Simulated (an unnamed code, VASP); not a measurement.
## One calculation of Mg3BiSb, two programs

Contents of INCAR:

```
SYSTEM = Mg3BiSb
  ALGO = Normal
  EDIFF = 1E-7
  ENCUT = 520
  GGA = PS
  ISIF = 2
  ISMEAR = 0
  KPAR = 4
  LASPH = .True.
  LCHARG = .False.
  LREAL = Auto
  LWAVE = .False.
  NBANDS = 52
  NELM = 80
  PREC = Accurate
  SIGMA = 0.01
```

KPOINTS

```
k-points
0
Gamma
  6 6 6
  0 0 0
```

POSCAR

```
Mg3BiSb
1.0
    0.0000000000      0.0026569319      7.2682503122
    6.8988701977      3.9881547663      0.0014603990
   -6.8988701977      3.9881547663      0.0014603990
Mg Bi Sb
9 3 3
Direct
    0.6316219506      0.3333224939      0.3369042664
    0.6316219506      0.6702375997     -0.0000108394
    0.6316562972     -0.0029069598      0.6637597069
    0.3726385805      0.3296660343      0.9963327010
    0.3708444159      0.6696940213      0.6668243586
    0.3708444159      0.0001576919      0.3363606880
   -0.0016840760     -0.0091516223     -0.0101443529
   -0.0016840760      0.3231889804      0.6575150443
   -0.0018179341      0.6856140407      0.3522807073
    0.2175773647      0.3338712421      0.3324317563
    0.2175773647      0.6657650896      0.0005379087
    0.7847108178      0.3339122444      1.0005789110
    0.2274178976      0.0007677121      0.6674343788
    0.7743375152      0.6662034382      0.6663246602
    0.7743375152     -0.0003420064      0.3328701048
```

Input for the unnamed code:

```yaml
crystal:
  lattice:
    - [0.0, 0.0026569319, 7.2682503122]
    - [6.8988701977, 3.9881547663, 0.001460399]
    - [-6.8988701977, 3.9881547663, 0.001460399]
  atoms:
    - { symbol: Mg, position: [0.6316219506, 0.3333224939, 0.3369042664] }
    - { symbol: Mg, position: [0.6316219506, 0.6702375997, -1.08394e-05] }
    - { symbol: Mg, position: [0.6316562972, -0.0029069598, 0.6637597069] }
    - { symbol: Mg, position: [0.3726385805, 0.3296660343, 0.996332701] }
    - { symbol: Mg, position: [0.3708444159, 0.6696940213, 0.6668243586] }
    - { symbol: Mg, position: [0.3708444159, 0.0001576919, 0.336360688] }
    - { symbol: Mg, position: [-0.001684076, -0.0091516223, -0.0101443529] }
    - { symbol: Mg, position: [-0.001684076, 0.3231889804, 0.6575150443] }
    - { symbol: Mg, position: [-0.0018179341, 0.6856140407, 0.3522807073] }
    - { symbol: Bi, position: [0.2175773647, 0.3338712421, 0.3324317563] }
    - { symbol: Bi, position: [0.2175773647, 0.6657650896, 0.0005379087] }
    - { symbol: Sb, position: [0.2274178976, 0.0007677121, 0.6674343788] }
    - { symbol: Bi, position: [0.7847108178, 0.3339122444, 1.000578911] }
    - { symbol: Sb, position: [0.7743375152, 0.6662034382, 0.6663246602] }
    - { symbol: Sb, position: [0.7743375152, -0.0003420064, 0.3328701048] }
basis:
  ecutwfc: 420
kpoints:
  mp_grid: { grid: [6, 6, 6] }
  band_path: { path: [VBM, CBM], npoints: 2 }
hamiltonian:
  xc: pbesol
scf:
  occupations: { method: gaussian, width: 0.01 }
output:
  forces: true
  stress: true
  eigenvalues: true
```

Alike in both runs: task single point; functional PBEsol; k mesh 6 × 6 × 6; occupations gaussian, width 0.01 eV; no spin polarisation.

|  | VASP | unnamed code |
| --- | --- | --- |
| version | VASP 6.6.1 | unnamed code |
| potentials or method | VASP PAW PBE potentials, release 64 (Mg, Bi_d, Sb) | scalar-relativistic, plane waves, PAW |
| plane-wave cutoff (eV) | 520 | 420 |
| valence electrons in the cell | 78 | 180 |

The unnamed code gave:

- gap on the k mesh at the Fermi level (eV): 0.08
- least direct gap on the mesh (eV): 0.21
- pressure (GPa): 0.0
- rms of the force components (eV/Å): 0.001

Task: Which values does VASP return?

Result: gap on the k mesh at the Fermi level (eV): 0.06; least direct gap on the mesh (eV): 0.20; pressure (GPa): 0.0; rms of the force components (eV/Å): 0.009.

VASP's potentials were made for PBE, not for PBEsol. VASP's potentials hold 78 valence electrons a cell and the unnamed code's 180, so a difference there can come from the potentials and not from the codes. The unnamed code's warnings: band edges overlap.

Neither program's run includes spin-orbit coupling.

Cost of the runs:

|  | unnamed code | VASP |
| --- | --- | --- |
| wall time | 7.4 min | not given |
| run on | 4 threads | 4 cores (one MPI rank each) |
| processor | Arm Neoverse V2 | Intel Xeon Platinum 8375C (Ice Lake) |
| launch command | `dft run input.yaml --threads 4 --pin off --max-ram 10240MiB --backend cpu --events-out ev --progress --plain --runs-dir out` | `mpirun -np 4 vasp_std > vasp.out` |

Each run was timed once on a host shared with other jobs, which can slow it. A run may also have computed things that aren't shown. The unnamed code was a development build. These times show the scale of the cost.
